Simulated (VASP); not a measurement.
# Ta (Pm-3m) in VASP: single point with LDA

Aim: the single point of Ta with LDA.

Everything below comes from runs of VASP 6.6.1. Logs are shortened: lines on timing, memory, paths and dates and some standing lists are left out, and cuts for length are marked.

**1. The cell of the first run**

Symmetry: Pm-3m, No. 221, cubic system. The conventional cell has a = 2.491 Å, b = 2.491 Å, c = 2.491 Å, α = 90.00°, β = 90.00°, γ = 90.00°. Within 3.3 Å of Ta (site symmetry m-3m) lie 6 Ta at 2.49 Å.

This isn't the form of Ta at room conditions, which is bcc.

**2. Single point, LDA (15.45 Å³/atom)**

The input, INCAR:

```
SYSTEM = Ta
ALGO     = Normal         ! electronic algorithm
EDIFF    = 1E-6           ! SCF threshold, eV
ENCUT    = 500            ! plane-wave cutoff, eV
GGA      = CA             ! functional
GGA_COMPAT= .FALSE.      
ISIF     = 2              ! what is computed and relaxed
ISMEAR   = -1             ! smearing method
LASPH    = .TRUE.         ! aspherical terms in the spheres
LCHARG   = .TRUE.         ! write CHGCAR
LELF     = .TRUE.         ! ELF
LREAL    = .FALSE.        ! projectors in reciprocal space
LVHAR    = .TRUE.       
LWAVE    = .FALSE.        ! write WAVECAR
NBANDS   = 12             ! bands
NELM     = 120            ! most SCF steps
PREC     = Accurate       ! precision mode
SIGMA    = 0.05           ! smearing width, eV
```

The input, KPOINTS:

```
k-points
0
G
  14 14 14
  0 0 0
```

The input, POSCAR:

```
Ta
1.0
    2.4906369222      0.0000000000      0.0000000000
    0.0000000000      2.4906369222      0.0000000000
    0.0000000000      0.0000000000      2.4906369222
Ta
1
Direct
    0.0000000000      0.0000000000      0.0000000000
```

Potentials or basis: VASP PAW LDA potentials, release 64 (Ta_pv).

Launch:

```sh
cat potpaw_LDA.64/Ta_pv/POTCAR > POTCAR
mpirun -np 1 vasp_std > vasp.out
```

OUTCAR:

```text
SYSTEM = Ta
   EDIFF = 1E-6
   ENCUT = 500
   GGA = CA
   ISIF = 2
   ISMEAR = -1
   LASPH = .TRUE.
   LREAL = .FALSE.
   NELM = 120
   PREC = Accurate

 ion  position               nearest neighbor table
   1  0.000  0.000  0.000-

  LATTYP: Found a simple cubic cell.
 ALAT       =     2.4906369222

  Lattice vectors:

 A1 = (   2.4906369222,   0.0000000000,   0.0000000000)
 A2 = (   0.0000000000,   2.4906369222,   0.0000000000)
 A3 = (   0.0000000000,   0.0000000000,   2.4906369222)

Analysis of symmetry for initial positions (statically):
=====================================================================
 Subroutine PRICEL returns:
 Original cell was already a primitive cell.

 Routine SETGRP: Setting up the symmetry group for a
 simple cubic supercell.

 Subroutine GETGRP returns: Found 48 space group operations
 (whereof 48 operations were pure point group operations)
 out of a pool of 48 trial point group operations.

The static configuration has the point symmetry O_h .

Analysis of symmetry for dynamics (positions and initial velocities):
=====================================================================
 Subroutine PRICEL returns:
 Original cell was already a primitive cell.

 Routine SETGRP: Setting up the symmetry group for a
 simple cubic supercell.

 Subroutine GETGRP returns: Found 48 space group operations
 (whereof 48 operations were pure point group operations)
 out of a pool of 48 trial point group operations.

The dynamic configuration has the point symmetry O_h .

 Subroutine INISYM returns: Found 48 space group operations
 (whereof 48 operations are pure point group operations),
 and found     1 'primitive' translations

----------------------------------------------------------------------------------------

                                     Primitive cell

  volume of cell :      15.4501

  direct lattice vectors                    reciprocal lattice vectors
     2.490636922  0.000000000  0.000000000     0.401503724  0.000000000  0.000000000
     0.000000000  2.490636922  0.000000000     0.000000000  0.401503724  0.000000000
     0.000000000  0.000000000  2.490636922     0.000000000  0.000000000  0.401503724

  length of vectors
     2.490636922  2.490636922  2.490636922     0.401503724  0.401503724  0.401503724

  position of ions in fractional coordinates (direct lattice)
     0.000000000  0.000000000  0.000000000

  ion indices of the primitive-cell ions
[... 80 lines left out ...]
   ISIF   =      2    stress and relaxation
   ISYM   =      2    0-nonsym 1-usesym 2-fastsym
   POTIM  = 0.5000    time-step for ionic-motion
   TEBEG  =    0.0;   TEEND  =   0.0 temperature during run
   PSTRESS=    0.0 pullay stress
   NELECT =      11.0000    total number of electrons
   NUPDOWN=      -1.0000    fix difference up-down
   EMIN   =  10.00;   EMAX   =-10.00  energy-range for DOS
   EFERMI =   0.00;   METHOD = LEGACY
   ISMEAR =    -1;   SIGMA  =   0.05  broadening in eV -4-tet -1-fermi 0-gaus
   EFERMI_NEDOS =   21; number of points for ismear=-14 and -15
   IALGO  =     38    algorithm
   IMIX   =      4    mixing-type and parameters
     AMIX     =   0.40;   BMIX     =  1.00
     AMIX_MAG =   1.60;   BMIX_MAG =  1.00
  volume/ion in A,a.u.               =      15.45       104.26
  Fermi-wavevector in a.u.,A,eV,Ry     =   1.461825  2.762448 29.074719  2.136932
  Thomas-Fermi vector in A             =   2.578111
   LORBIT       =      0    0 simple, 1 ext, 2 COOP (PROOUT), +10 PAW based schemes
   GGA     = CA    functional components
   LHFCALC =     F    Hartree Fock is set to
   AEXX    =    0.0000 exact exchange contribution
   IVDW    =     0    specifies the selected vdW correction
   LEPSILON=     F    determine dielectric tensor
   LRPA    =     F    only Hartree local field effects (RPA)
 non-spin polarized calculation
  energy-cutoff  :      500.00
  volume of cell :       15.45
 maximum number of plane-waves:       407
   NGX =  9   NGY =  9   NGZ =  9

 number of electron      11.0000001 magnetization

 Free energy of the ion-electron system (eV)
  ---------------------------------------------------
  ext. energy  EPLUGINS =         0.00000000
  ---------------------------------------------------
  free energy    TOTEN  =       -11.09941302 eV

  energy without entropy =      -11.09427265  energy(sigma->0) =      -11.09684284

 E-fermi :   6.9182     XC(G=0): -13.4749

 val. band max:        6.8878434377   @ k =   0.4286   0.0714   0.0000
 cond. band min:       6.9274428495   @ k =   0.4286   0.2857   0.2143
 fundamental gap:      0.0395994118
 Fermi energy:         6.9182352845

 k-point     1 :       0.0000    0.0000    0.0000
  band No.  band energies     occupation
      1     -25.5330      2.00000
      2     -25.5330      2.00000
      3     -25.5330      2.00000
      4      -1.3608      2.00000
      5       2.9064      2.00000
      6       2.9064      2.00000
      7      15.2406      0.00000
      8      15.2406      0.00000
      9      15.2406      0.00000
     10      20.8879      0.00000
     11      24.4889      0.00000
     12      24.4889      0.00000
[... 331 lines left out ...]
 k-point    24 :       0.3571    0.2143    0.0000
  band No.  band energies     occupation
      1     -27.6538      2.00000
      2     -26.4177      2.00000
      3     -25.2173      2.00000
      4       2.9031      2.00000
      5       4.6340      2.00000
      6       7.2442      0.00294
      7      10.7500      0.00000
      8      10.8393      0.00000
      9      13.2697      0.00000
     10      20.0644      0.00000
     11      20.8994      0.00000
     12      24.6779      0.00000

 [... further k-points ...]

------------------------ aborting loop because EDIFF is reached ----------------------------------------

  FORCE on cell =-STRESS in cart. coord.  units (eV):
  Direction    XX          YY          ZZ          XY          YZ          ZX
  --------------------------------------------------------------------------------------
  -------------------------------------------------------------------------------------
  Total        5.6220901      5.6220901      5.6220901      0.0000000     -0.0000000      0.0000000
  in kB      583.0114938    583.0114938    583.0114938      0.0000000     -0.0000000      0.0000000
  external PRESSURE =     583.0114938 kB  Pullay stress =       0.0000000 kB

 VOLUME and BASIS-vectors are now :
 -----------------------------------------------------------------------------
  energy-cutoff  :      500.00
  volume of cell :       15.45
      direct lattice vectors                 reciprocal lattice vectors
     2.490636922  0.000000000  0.000000000     0.401503724  0.000000000  0.000000000
     0.000000000  2.490636922  0.000000000     0.000000000  0.401503724  0.000000000
     0.000000000  0.000000000  2.490636922     0.000000000  0.000000000  0.401503724

 POSITION                                       TOTAL-FORCE (eV/Angst)
 -----------------------------------------------------------------------------------
      0.00000      0.00000      0.00000         0.000000      0.000000      0.000000
 -----------------------------------------------------------------------------------
    total drift:                               -0.000000      0.000000      0.000000

  FREE ENERGIE OF THE ION-ELECTRON SYSTEM (eV)
  ---------------------------------------------------
  free  energy   TOTEN  =       -11.0994130221 eV

  energy  without entropy=      -11.0942726490  energy(sigma->0) =      -11.09684284
```

stdout:

```text
POSCAR found type information on POSCAR Ta
 POSCAR found :  1 types and       1 ions
 scaLAPACK will be used
 LDA part: xc-table for (Slater(with rela. corr.)+CA(PZ))
 , standard interpolation
 POSCAR, INCAR and KPOINTS ok, starting setup
 FFT: planning ... GRIDC
 FFT: planning ... GRID_SOFT
 FFT: planning ... GRID
 WAVECAR not read
 entering main loop
```

It took 10 s on 1 thread of Intel Xeon 8481C, shared host; peak memory 0.13 GiB.

Results:

| Property | Result |
| --- | --- |
| Free energy | -11.0994 eV |
| Pressure | 58.3 GPa |
| Band gap on the k mesh | zero (an odd number of electrons rules out a gap without spin polarisation) |

Caveat: the cell stands under pressure; spin-orbit coupling is left out, which moves the levels of the heavy elements.

The gap in the log of VASP goes by the Fermi energy; the results here count the filled bands.